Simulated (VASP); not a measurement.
Input of a VASP 6.6.1 run:

The input INCAR:

```
ALGO     = Normal         # electronic algorithm
EDIFF    = 1E-6           # SCF threshold, eV
ENCUT    = 520            # plane-wave cutoff, eV
GGA      = PE             # functional
ISIF     = 2              # what is computed and relaxed
ISMEAR   = 0              # smearing method
LASPH    = T              # aspherical terms in the spheres
LCHARG   = T              # write CHGCAR
LELF     = T              # ELF
LREAL    = F              # projectors in reciprocal space
LVHAR    = T            
LWAVE    = F              # write WAVECAR
NBANDS   = 16             # bands
NELM     = 60             # most SCF steps
PREC     = Accurate       # precision mode
SIGMA    = 0.05           # smearing width, eV
```

The input KPOINTS:

```
k-points
0
Gamma
  10 10 10
```

Contents of POSCAR:

```
GaN
1.0
    0.0000000000      2.2742384928      2.2742384928
    2.2742384928      0.0000000000      2.2742384928
    2.2742384928      2.2742384928      0.0000000000
Ga N
1 1
Direct
    0.0000000000      0.0000000000      0.0000000000
    0.6510657850      0.6510657850      0.7090201064
```

Potentials or basis: VASP PAW PBE potentials, release 64 (Ga_d, N).

Run with:

```bash
$ cat potpaw_PBE.64/Ga_d/POTCAR potpaw_PBE.64/N/POTCAR > POTCAR
$ mpirun -np 1 vasp_std > vasp.out
```

Task: What does it give for the band gap on the k mesh?

Result: 1.17 eV (least direct gap 1.23 eV).

Task: Estimate the largest force.

Result: 2.092 eV/Å.

Task: Estimate the pressure.

Result: 10.7 GPa.

Stress tensor (GPa, compression positive):
```
14.83 -8.26  1.81
-8.26 14.83  1.81
 1.81  1.81  2.39
```

Caveat: the cell differs from its parent crystal (atom 2 (N) moved by (-0.450, -0.450) A along [1 1 0] and z); the cell stands under pressure; forces of over 1 eV/Å act on the atoms, so gaps and moduli don't describe the material at rest. A k mesh can miss the band edges.

Timing: the PBE single point behind this (2 atoms in its input) needed 2 min (wall time) on one MPI rank of Intel Xeon 8259CL. The host was shared with other jobs.
